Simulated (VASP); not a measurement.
# SnC4 (Pn-3m) in VASP: single point with PBE

Aim: the single point of SnC4 with PBE.

All numbers are computed with VASP 6.6.1; they aren't measurements. Logs are shortened: lines on timing, memory, paths and dates and some standing lists are left out, and cuts for length are marked.

**1. The cell of the first run**

Symmetry: Pn-3m, No. 224, cubic system. Conventional cell: a = 6.232 Å, b = 6.232 Å, c = 6.232 Å, α = 90.00°, β = 90.00°, γ = 90.00°. Sn (site symmetry -43m) has 4 C at 2.09 Å within 2.8 Å. Within 1.6 Å of C (site symmetry 3m) lie 1 C at 1.22 Å.

**2. Single point, PBE**

Contents of INCAR:

```
SYSTEM = SnC4
PREC = Accurate
ENCUT = 600
EDIFF = 1E-6
ISMEAR = 0
SIGMA = 0.2
LREAL = .False.
LASPH = .True.
NELM = 120
ALGO = Normal
ISIF = 2
LWAVE = .False.
LCHARG = .True.
GGA = PE
LELF = .True.
LVHAR = .True.
NBANDS = 41
GGA_COMPAT = .False.
```

Contents of KPOINTS:

```
Automatic mesh
0
Gamma
  3 3 3
  0 0 0
```

Contents of POSCAR:

```
SnC4
1.0
    6.2322049950      0.0000000000      0.0000000000
    0.0000000000      6.2322049950      0.0000000000
    0.0000000000      0.0000000000      6.2322049950
Sn C
2 8
Direct
    0.5000000000      0.5000000000      0.5000000000
    0.0000000000      0.0000000000      0.0000000000
    0.8066514837      0.8066514837      0.1933485163
    0.6933485163      0.6933485163      0.3066514837
    0.8066514837      0.1933485163      0.8066514837
    0.6933485163      0.3066514837      0.6933485163
    0.3066514837      0.6933485163      0.6933485163
    0.1933485163      0.8066514837      0.8066514837
    0.1933485163      0.1933485163      0.1933485163
    0.3066514837      0.3066514837      0.3066514837
```

Potentials or basis: VASP PAW PBE potentials, release 64 (Sn_d, C).

Started as:

```bash
cat potpaw_PBE.64/Sn_d/POTCAR potpaw_PBE.64/C/POTCAR > POTCAR
mpirun -np 1 vasp_std > vasp.out
```

OUTCAR:

```text
SYSTEM = SnC4
   PREC = Accurate
   ENCUT = 600
   EDIFF = 1E-6
   ISMEAR = 0
   LREAL = .False.
   LASPH = .True.
   NELM = 120
   ISIF = 2
   GGA = PE

 ion  position               nearest neighbor table
   1  0.500  0.500  0.500-   4 2.09   6 2.09   7 2.09  10 2.09
   2  0.000  0.000  0.000-   3 2.09   5 2.09   8 2.09   9 2.09
   3  0.807  0.807  0.193-   4 1.22   2 2.09
   4  0.693  0.693  0.307-   3 1.22   1 2.09
   5  0.807  0.193  0.807-   6 1.22   2 2.09
   6  0.693  0.307  0.693-   5 1.22   1 2.09
   7  0.307  0.693  0.693-   8 1.22   1 2.09
   8  0.193  0.807  0.807-   7 1.22   2 2.09
   9  0.193  0.193  0.193-  10 1.22   2 2.09
  10  0.307  0.307  0.307-   9 1.22   1 2.09

  LATTYP: Found a simple cubic cell.
 ALAT       =     6.2322049950

  Lattice vectors:

 A1 = (   6.2322049950,   0.0000000000,   0.0000000000)
 A2 = (   0.0000000000,   6.2322049950,   0.0000000000)
 A3 = (   0.0000000000,   0.0000000000,   6.2322049950)

Analysis of symmetry for initial positions (statically):
=====================================================================
 Subroutine PRICEL returns:
 Original cell was already a primitive cell.

 Routine SETGRP: Setting up the symmetry group for a
 simple cubic supercell.

 Subroutine GETGRP returns: Found 48 space group operations
 (whereof 24 operations were pure point group operations)
 out of a pool of 48 trial point group operations.

The static configuration has the point symmetry T_d .
 The point group associated with its full space group is O_h .

Analysis of symmetry for dynamics (positions and initial velocities):
=====================================================================
 Subroutine PRICEL returns:
 Original cell was already a primitive cell.

 Routine SETGRP: Setting up the symmetry group for a
 simple cubic supercell.

 Subroutine GETGRP returns: Found 48 space group operations
 (whereof 24 operations were pure point group operations)
 out of a pool of 48 trial point group operations.

The dynamic configuration has the point symmetry T_d .
 The point group associated with its full space group is O_h .

 Subroutine INISYM returns: Found 48 space group operations
 (whereof 24 operations are pure point group operations),
 and found     1 'primitive' translations

----------------------------------------------------------------------------------------

                                     Primitive cell

  volume of cell :     242.0612

  direct lattice vectors                    reciprocal lattice vectors
     6.232204995  0.000000000  0.000000000     0.160456853  0.000000000  0.000000000
     0.000000000  6.232204995  0.000000000     0.000000000  0.160456853  0.000000000
     0.000000000  0.000000000  6.232204995     0.000000000  0.000000000  0.160456853

  length of vectors
     6.232204995  6.232204995  6.232204995     0.160456853  0.160456853  0.160456853

  position of ions in fractional coordinates (direct lattice)
     0.500000000  0.500000000  0.500000000
     0.000000000  0.000000000  0.000000000
     0.806651484  0.806651484  0.193348516
     0.693348516  0.693348516  0.306651484
     0.806651484  0.193348516  0.806651484
     0.693348516  0.306651484  0.693348516
     0.306651484  0.693348516  0.693348516
     0.193348516  0.806651484  0.806651484
     0.193348516  0.193348516  0.193348516
     0.306651484  0.306651484  0.306651484

  ion indices of the primitive-cell ions
   primitive index   ion index
                 1           1
                 2           2
                 3           3
                 4           4
                 5           5
                 6           6
                 7           7
                 8           8
                 9           9
                10          10

----------------------------------------------------------------------------------------

 KPOINTS: Automatic mesh

Automatic generation of k-mesh.
 Grid dimensions read from file:
 generate k-points for:    3    3    3

 Generating k-lattice:

  Cartesian coordinates                     Fractional coordinates (reciprocal lattice)
     0.053485618  0.000000000  0.000000000     0.333333333  0.000000000  0.000000000
     0.000000000  0.053485618  0.000000000     0.000000000  0.333333333  0.000000000
     0.000000000  0.000000000  0.053485618     0.000000000  0.000000000  0.333333333

  Length of vectors
     0.053485618  0.053485618  0.053485618

  Shift w.r.t. Gamma in fractional coordinates (k-lattice)
     0.000000000  0.000000000  0.000000000

 Subroutine IBZKPT returns following result:
 ===========================================

 Found      4 irreducible k-points:

 Following reciprocal coordinates:
            Coordinates               Weight
  0.000000  0.000000  0.000000      1.000000
  0.333333  0.000000  0.000000      6.000000
  0.333333  0.333333  0.000000     12.000000
  0.333333  0.333333  0.333333      8.000000
   k-points           NKPTS =      4   k-points in BZ     NKDIM =      4   number of bands    NBANDS=     41
   number of dos      NEDOS =    301   number of ions     NIONS =     10
   total plane-waves  NPLWV = 125000
   dimension x,y,z NGX =    50 NGY =   50 NGZ =   50
   dimension x,y,z NGXF=   100 NGYF=  100 NGZF=  100
   ions per type =               2   8
   NGX,Y,Z   is equivalent  to a cutoff of  13.34, 13.34, 13.34 a.u.
   NGXF,Y,Z  is equivalent  to a cutoff of  26.68, 26.68, 26.68 a.u.
 SYSTEM =  SnC4
   PREC   = accura    normal or accurate (medium, high low for compatibility)
   ISTART =      0    job   : 0-new  1-cont  2-samecut
   ICHARG =      2    charge: 1-file 2-atom 10-const
   ISPIN  =      1    spin polarized calculation?
   LNONCOLLINEAR =      F non collinear calculations
   LSORBIT =      F    spin-orbit coupling
   LASPH  =      T    aspherical Exc in radial PAW
   ENCUT  =  600.0 eV  44.10 Ry    6.64 a.u.  12.45 12.45 12.45*2*pi/ulx,y,z
   NELM   =    120;   NELMIN=  2; NELMDL= -5     # of ELM steps
   EDIFF  = 0.1E-05   stopping-criterion for ELM
   LREAL  =      F    real-space projection
   EDIFFG = 0.1E-04   stopping-criterion for IOM
   NSW    =      0    number of steps for IOM
   IBRION =     -1    ionic relax: 0-MD 1-quasi-New 2-CG
   NFREE  =      0    steps in history (QN), initial steepest desc. (CG)
   ISIF   =      2    stress and relaxation
   ISYM   =      2    0-nonsym 1-usesym 2-fastsym
   POTIM  = 0.5000    time-step for ionic-motion
   TEBEG  =    0.0;   TEEND  =   0.0 temperature during run
   PSTRESS=    0.0 pullay stress
   NELECT =      60.0000    total number of electrons
   NUPDOWN=      -1.0000    fix difference up-down
   EMIN   =  10.00;   EMAX   =-10.00  energy-range for DOS
   EFERMI =   0.00;   METHOD = LEGACY
   ISMEAR =     0;   SIGMA  =   0.20  broadening in eV -4-tet -1-fermi 0-gaus
   EFERMI_NEDOS =   21; number of points for ismear=-14 and -15
   IALGO  =     38    algorithm
   IMIX   =      4    mixing-type and parameters
     AMIX     =   0.40;   BMIX     =  1.00
     AMIX_MAG =   1.60;   BMIX_MAG =  1.00
  volume/ion in A,a.u.               =      24.21       163.35
  Fermi-wavevector in a.u.,A,eV,Ry     =   1.028372  1.943341 14.388823  1.057549
  Thomas-Fermi vector in A             =   2.162365
   LORBIT       =      0    0 simple, 1 ext, 2 COOP (PROOUT), +10 PAW based schemes
   GGA     = PE    functional components
   LHFCALC =     F    Hartree Fock is set to
   AEXX    =    0.0000 exact exchange contribution
   IVDW    =     0    specifies the selected vdW correction
   LEPSILON=     F    determine dielectric tensor
   LRPA    =     F    only Hartree local field effects (RPA)
 non-spin polarized calculation
 Gauss-broadening in eV      SIGMA  =   0.20
  energy-cutoff  :      600.00
  volume of cell :      242.06
 maximum number of plane-waves:      8121
 NGX is ok and might be reduce to    50

 number of electron      59.9999995 magnetization

 Free energy of the ion-electron system (eV)
  ---------------------------------------------------
  ext. energy  EPLUGINS =         0.00000000
  ---------------------------------------------------
  free energy    TOTEN  =       -68.74691679 eV

  energy without entropy =      -68.74691679  energy(sigma->0) =      -68.74691679

 E-fermi :  -0.9919     XC(G=0):  -6.9622

 val. band max:       -1.9356484280   @ k =   0.3333   0.3333   0.3333
 cond. band min:       2.5870340695   @ k =   0.0000   0.0000   0.0000
 fundamental gap:      4.5226824975
 Fermi energy:        -0.9918549255

 k-point     1 :       0.0000    0.0000    0.0000
  band No.  band energies     occupation
      1     -21.8009      2.00000
      2     -21.8009      2.00000
      3     -21.8009      2.00000
      4     -21.7969      2.00000
      5     -21.7969      2.00000
      6     -21.7969      2.00000
[... 33 lines left out ...]
     40       5.5462      0.00000
     41       5.7114      0.00000

 k-point     2 :       0.3333    0.0000    0.0000
  band No.  band energies     occupation
      1     -21.8009      2.00000
      2     -21.8009      2.00000
      3     -21.7999      2.00000
      4     -21.7979      2.00000
      5     -21.7969      2.00000
      6     -21.7969      2.00000
[... 33 lines left out ...]
     40       5.0416      0.00000
     41       5.6110      0.00000

 k-point     3 :       0.3333    0.3333    0.0000
  band No.  band energies     occupation
      1     -21.8012      2.00000
      2     -21.8011      2.00000
      3     -21.7994      2.00000
      4     -21.7985      2.00000
      5     -21.7968      2.00000
      6     -21.7967      2.00000
[... 33 lines left out ...]
     40       5.0900      0.00000
     41       5.8796      0.00000

 k-point     4 :       0.3333    0.3333    0.3333
  band No.  band energies     occupation
      1     -21.8009      2.00000
      2     -21.8009      2.00000
      3     -21.8005      2.00000
      4     -21.7974      2.00000
      5     -21.7970      2.00000
      6     -21.7970      2.00000
[... 33 lines left out ...]
     40       5.4224      0.00000
     41       6.0246      0.00000

------------------------ aborting loop because EDIFF is reached ----------------------------------------

  FORCE on cell =-STRESS in cart. coord.  units (eV):
  Direction    XX          YY          ZZ          XY          YZ          ZX
  --------------------------------------------------------------------------------------
  -------------------------------------------------------------------------------------
  Total       -0.0201029     -0.0201029     -0.0201029      0.0000000      0.0000000     -0.0000000
  in kB       -0.1330591     -0.1330591     -0.1330591      0.0000000      0.0000000     -0.0000000
  external PRESSURE =      -0.1330591 kB  Pullay stress =       0.0000000 kB

 VOLUME and BASIS-vectors are now :
 -----------------------------------------------------------------------------
  energy-cutoff  :      600.00
  volume of cell :      242.06
      direct lattice vectors                 reciprocal lattice vectors
     6.232204995  0.000000000  0.000000000     0.160456853  0.000000000  0.000000000
     0.000000000  6.232204995  0.000000000     0.000000000  0.160456853  0.000000000
     0.000000000  0.000000000  6.232204995     0.000000000  0.000000000  0.160456853

 POSITION                                       TOTAL-FORCE (eV/Angst)
 -----------------------------------------------------------------------------------
      3.11610      3.11610      3.11610         0.000000      0.000000      0.000000
      0.00000      0.00000      0.00000         0.000000      0.000000      0.000000
      5.02722      5.02722      1.20499         0.068195      0.068195     -0.068195
      4.32109      4.32109      1.91111        -0.068195     -0.068195      0.068195
      5.02722      1.20499      5.02722         0.068195     -0.068195      0.068195
      4.32109      1.91111      4.32109        -0.068195      0.068195     -0.068195
      1.91111      4.32109      4.32109         0.068195     -0.068195     -0.068195
      1.20499      5.02722      5.02722        -0.068195      0.068195      0.068195
      1.20499      1.20499      1.20499        -0.068195     -0.068195     -0.068195
      1.91111      1.91111      1.91111         0.068195      0.068195      0.068195
 -----------------------------------------------------------------------------------
    total drift:                               -0.000000     -0.000000     -0.000000

  FREE ENERGIE OF THE ION-ELECTRON SYSTEM (eV)
  ---------------------------------------------------
  free  energy   TOTEN  =       -68.7469167855 eV

  energy  without entropy=      -68.7469167855  energy(sigma->0) =      -68.74691679
```

It took 96 s on 1 thread of Intel Xeon (Emerald Rapids), shared host; peak memory 0.35 GiB.

What came out:

```yaml
Free_energy: -68.7469 eV
Pressure: 0.0 GPa
Largest_force: 0.118 eV/Å
Band_gap_on_the_k_mesh: 4.52 eV (least direct gap 4.64 eV)
```

Forces in eV/Å, atoms in the order of the input:
```
Sn   0.000  0.000  0.000
Sn   0.000  0.000  0.000
C    0.068  0.068 -0.068
C   -0.068 -0.068  0.068
C    0.068 -0.068  0.068
C   -0.068  0.068 -0.068
C    0.068 -0.068 -0.068
C   -0.068  0.068  0.068
C   -0.068 -0.068 -0.068
C    0.068  0.068  0.068
```

Levels at points of the mesh, in eV from the valence-band top:
| k point | band 28 | band 29 | band 30 | band 31 | band 32 | band 33 |
| --- | --- | --- | --- | --- | --- | --- |
| (0.00, 0.00, 0.00) | -0.11 | -0.11 | -0.11 | 4.52 | 4.52 | 4.52 |

Caveat: spin-orbit coupling is left out, which moves the levels of the heavy elements; an odd mesh through Γ misses points on the zone boundary, where band edges can lie.
